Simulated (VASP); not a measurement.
NaCl: single point with r2SCAN

The system is NaCl.

```
CELL_PARAMETERS angstrom
0.00000 2.80270 2.80270
2.85875 0.00000 2.80270
2.85875 2.80270 0.00000
ATOMIC_POSITIONS crystal
Na 0.00000 0.00000 0.00000
Cl 0.50000 0.50000 0.50000
```

This cell differs from its parent crystal: uniaxial x strain +2.0%.

- Program: VASP 6.6.1
- Task: single point
- Functional: r2SCAN
- Potentials or basis: VASP PAW PBE potentials, release 64 (Na_pv, Cl)
- Cutoff: 520 eV
- k mesh: 8 × 8 × 8
- Occupations: gaussian, width 0.01 eV
- Spin: no spin polarisation

```json
{
 "Pressure": "-0.7 GPa",
 "Band gap on the k mesh": "5.91 eV"
}
```

Stress tensor (GPa, compression positive):
```
-1.23  0.00  0.00
 0.00 -0.40  0.00
 0.00  0.00 -0.40
```

Levels at points of the mesh, in eV from the valence-band top:
| k point | band 4 | band 5 | band 6 | band 7 | band 8 | band 9 | band 10 | band 11 |
| --- | --- | --- | --- | --- | --- | --- | --- | --- |
| (0.00, 0.00, 0.00) | -13.23 | -0.01 | -0.01 | 0.00 | 5.91 | 11.65 | 11.80 | 11.80 |
| (0.50, 0.00, 0.00) | -12.89 | -1.93 | -0.30 | -0.27 | 7.93 | 11.59 | 11.66 | 11.86 |
| (0.50, 0.50, 0.00) | -12.83 | -1.68 | -0.66 | -0.60 | 8.43 | 8.58 | 12.25 | 15.71 |
| (0.00, 0.50, 0.50) | -12.85 | -1.70 | -0.59 | -0.59 | 8.44 | 8.66 | 12.06 | 15.98 |

Wall time 90 s on 1 thread of AMD EPYC 9R45 96-Core Processor (Zen 5), on a shared host, peak memory 0.15 GiB.

Caveat: the cell differs from its parent crystal (uniaxial x strain +2.0%); the PAW data sets were made with another functional, which shifts forces and pressure a little. A k mesh can miss the band edges.
